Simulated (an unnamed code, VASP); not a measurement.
## Two plane-wave programs on WS2

The input POSCAR:

```
WS2
1.0
    3.0212968337      0.0000000000      0.0000000000
   -1.5106484168      2.6165198104      0.0000000000
    0.0000000000      0.0000000000     30.8325707176
W S
1 2
Direct
    0.3333333333      0.6666666667      0.2918991116
    0.6666666667      0.3333333333      0.3443367190
    0.6666666667      0.3333333333      0.2394615041
```

File INCAR.step1:

```
PREC = Accurate ; ENCUT = 520
ISMEAR = 0 ; SIGMA = 0.01
LREAL = False ; LASPH = True
NELM = 60 ; LDIPOL = True
IDIPOL = 3 ; DIPOL = 0.5 0.5 0.292
NBANDS = 20 ; GGA = PE
ALGO = Normal ; EDIFF = 1E-4
LWAVE = True ; LCHARG = False
```

The input INCAR.step2:

```
PREC = Accurate ; ENCUT = 520
EDIFF = 1E-7 ; ISMEAR = 0
SIGMA = 0.01 ; LREAL = False
LASPH = True ; NELM = 60
ALGO = Normal ; ISIF = 2
LWAVE = False ; LCHARG = False
LDIPOL = True ; IDIPOL = 3
DIPOL = 0.5 0.5 0.292 ; METAGGA = R2SCAN
LMIXTAU = True ; NBANDS = 20
ISTART = 1
```

The input KPOINTS:

```
regular mesh
0
Gamma
  12 12 1
```

Input for the unnamed code:

```yaml
crystal:
  lattice:
    - [3.0212968337, 0.0, 0.0]
    - [-1.5106484168, 2.6165198104, 0.0]
    - [0.0, 0.0, 30.8325707176]
  atoms:
    - { symbol: W, position: [0.3333333333, 0.6666666667, 0.2918991116] }
    - { symbol: S, position: [0.6666666667, 0.3333333333, 0.344336719] }
    - { symbol: S, position: [0.6666666667, 0.3333333333, 0.2394615041] }
  periodic: [true, true, false]
kpoints:
  mp_grid: { grid: [12, 12, 1] }
  band_path:
    path:
      - [0.0, 0.0, 0.0]
      - [0.5, 0.0, 0.0]
      - [0.3333333333, 0.3333333333, 0.0]
      - [0.166667, 0.169271, 0.0]
    npoints: 1
hamiltonian:
  xc: r2scan
scf:
  occupations: { method: fixed }
  n_extra_bands: 4
output:
  forces: true
  stress: true
  eigenvalues: true
```

Change from the starting cell: hydrostatic strain -5.0%.

Alike in both runs: task single point; functional r2SCAN; k mesh 12 × 12 × 1; no spin polarisation.

|  | VASP | unnamed code |
| --- | --- | --- |
| version | VASP 6.6.1 | unnamed code |
| potentials or method | VASP PAW PBE potentials, release 64 (W_sv, S) | plane waves, PAW |
| plane-wave cutoff (eV) | 520 | 500 |
| occupations | gaussian, width 0.01 eV | fixed |
| valence electrons in the cell | 26 | 26 |

|  | VASP | unnamed code | unnamed code less VASP |
| --- | --- | --- | --- |
| gap on the k mesh at the Fermi level (eV) | 1.93 | 1.94 | +0.007 |
| rms of the force components (eV/Å) | 0.015 | 0.002 | -0.0132 |

VASP's potentials were made for PBE, not for r2SCAN. Atom by atom the forces differ by 0.013 eV/Å (rms over components).

Neither program's run includes spin-orbit coupling.

Cost of the runs:

|  | unnamed code | VASP |
| --- | --- | --- |
| wall time | 7.6 s | not given |
| run on | 4 threads | 1 core |
| processor | Arm Neoverse V2 | Intel Xeon Platinum 8559C (Emerald Rapids) |
| launch command | `dft run input.yaml --threads 4 --pin off --max-ram 5529MiB --backend cpu --events-out ev --progress --plain --runs-dir out` | `mpirun -np 1 vasp_std > vasp.out` |

Each run was timed once on a host shared with other jobs, which can slow it. A time includes anything else that the run computed. The unnamed code was a development build. These times show the scale of the cost.
